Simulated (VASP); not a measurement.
Runs of VASP 6.6.1 on Cr2O3. The structure is that of space group Pn-3m (No. 224), or close to it. The cells are those of the table. 

| cell | gap on the mesh (eV) | pressure (GPa) |
| --- | --- | --- |
| a = 4.588 Å, 10 atoms | none | 0.5 |
| a = 4.618 Å, 10 atoms | none | -4.0 |
| a = 4.678 Å, 10 atoms | none | -11.6 |
| a = 4.648 Å, 10 atoms | none | (b) |
| a = 4.494 Å, 10 atoms | none | (a) |

Alike in all rows: task single point; level PBE; potentials or basis VASP PAW PBE potentials, release 64 (Cr_pv, O); no spin polarisation; k mesh 24 × 24 × 24; cutoff (eV) 600; smearing fermi-dirac 0.0612256 eV.

Question: Fill in the values left out.

Answer: (a) 17.1; (b) -8.0.

Caveats: the run has no spin polarisation; semilocal functionals often make such compounds metallic where correlation or magnetic order opens a gap, which also shifts bond lengths; the cell stands under tension (at least some runs); the cell stands under pressure (at least some runs).

A gap of «none» marks levels without a gap at the run's occupations.

Run times: 5 timed runs behind this (PBE single point; inputs of 10 atoms) took 7.8 to 16 min of wall time each (median 13 min), on 4 MPI ranks of various AMD EPYC and Intel Xeon processors. Launch command: `mpirun -np 4 vasp_std > vasp.out`. The hosts were shared with other jobs, which can slow a run.
